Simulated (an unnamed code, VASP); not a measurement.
# MgSe in VASP and in the unnamed code

```
CELL_PARAMETERS angstrom
0.00000 2.96843 2.96843
2.96843 0.00000 2.96843
2.96843 2.96843 0.00000
ATOMIC_POSITIONS crystal
Mg 0.00000 0.00000 0.00000
Se 0.25000 0.25000 0.25000
```

Alike in both runs: functional PBEsol; k mesh 8 × 8 × 8; occupations gaussian, width 0.02 eV; no spin polarisation.

The unnamed code relaxed the structure, and its values are those at the end. VASP's run is a single point on that final structure, the one shown.

```csv
,VASP,unnamed code
version,VASP 6.6.1,unnamed code
potentials or method,"VASP PAW PBE potentials, release 64 (Mg, Se), cutoff 600 eV","scalar-relativistic, plane waves, PAW"
valence electrons in the cell,8,26
```

```tsv
	VASP	unnamed code	unnamed code less VASP
gap on the k mesh at the Fermi level (eV)	2.52	2.52	-0.002
least direct gap on the mesh (eV)	2.52	2.52	-0.002
pressure (GPa)	0.0	0.0	0.00
```

VASP's potentials were made for PBE, not for PBEsol, and the unnamed code warns of the same on its side. The functional is the same, so the differences come from potentials, cutoffs and numerics. VASP's potentials hold 8 valence electrons a cell and the unnamed code's 26, so a difference there can come from the potentials and not from the codes.

Cost of the runs:

|  | VASP | unnamed code |
| --- | --- | --- |
| wall time | not given | 2.5 s |
| run on | 1 core | 8 threads |
| processor | Intel Xeon Platinum 8488C (Sapphire Rapids) | Intel Xeon Platinum 8259CL (Skylake/Cascade Lake) |
| launch command | `mpirun -np 1 vasp_std > vasp.out` | `dft run input.yaml --threads 8 --pin off --max-ram 22528MiB --backend cpu --events-out ev --progress --plain --runs-dir out` |

Each time is that of a single run on a shared host, so it is rough. The unnamed code's time covers its whole relaxation, of 4 steps. The unnamed code was a development build. These times show the scale of the cost.
